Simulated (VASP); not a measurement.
A run of VASP 6.6.1:

The input INCAR:

```
SYSTEM = MgO
PREC     = Accurate       ! precision mode
ENCUT    = 840            ! plane-wave cutoff, eV
EDIFF    = 1E-6           ! SCF threshold, eV
ISMEAR   = -1             ! smearing method
SIGMA    = 0.05           ! smearing width, eV
LREAL    = .FALSE.        ! projectors in reciprocal space
LASPH    = .TRUE.         ! aspherical terms in the spheres
NELM     = 120            ! most SCF steps
ALGO     = Normal         ! electronic algorithm
ISIF     = 2              ! what is computed and relaxed
LWAVE    = .FALSE.        ! write WAVECAR
LCHARG   = .TRUE.         ! write CHGCAR
GGA      = PE             ! functional
LELF     = .TRUE.         ! ELF
LVHAR    = .TRUE.       
NBANDS   = 15             ! bands
GGA_COMPAT= .FALSE.
```

The input KPOINTS:

```
Automatic mesh
0
G
  9 9 9
  0 0 0
```

POSCAR

```
MgO
1.0
    0.0000000000      2.1544500000      2.1544500000
    2.1544500000      0.0000000000      2.1544500000
    2.1544500000      2.1544500000      0.0000000000
Mg O
1 1
Direct
    0.0000000000      0.0000000000      0.0000000000
    0.5000000000      0.5000000000      0.5000000000
```

Potentials or basis: VASP PAW PBE potentials, release 64 (Mg_sv, O).

The run is started by

```bash
$ cat potpaw_PBE.64/Mg_sv/POTCAR potpaw_PBE.64/O/POTCAR > POTCAR
$ mpirun -np 1 vasp_std > vasp.out
```

Hardware: 1 thread of Intel(R) Xeon(R) Platinum 8488C (Sapphire Rapids), on a shared host.

**Question.** Estimate the wall time of this run.

**Answer.** Wall time 26 s on 1 thread of Intel(R) Xeon(R) Platinum 8488C (Sapphire Rapids) (shared host), peak memory 0.17 GiB. Counts: scf iterations 12, k points 35.
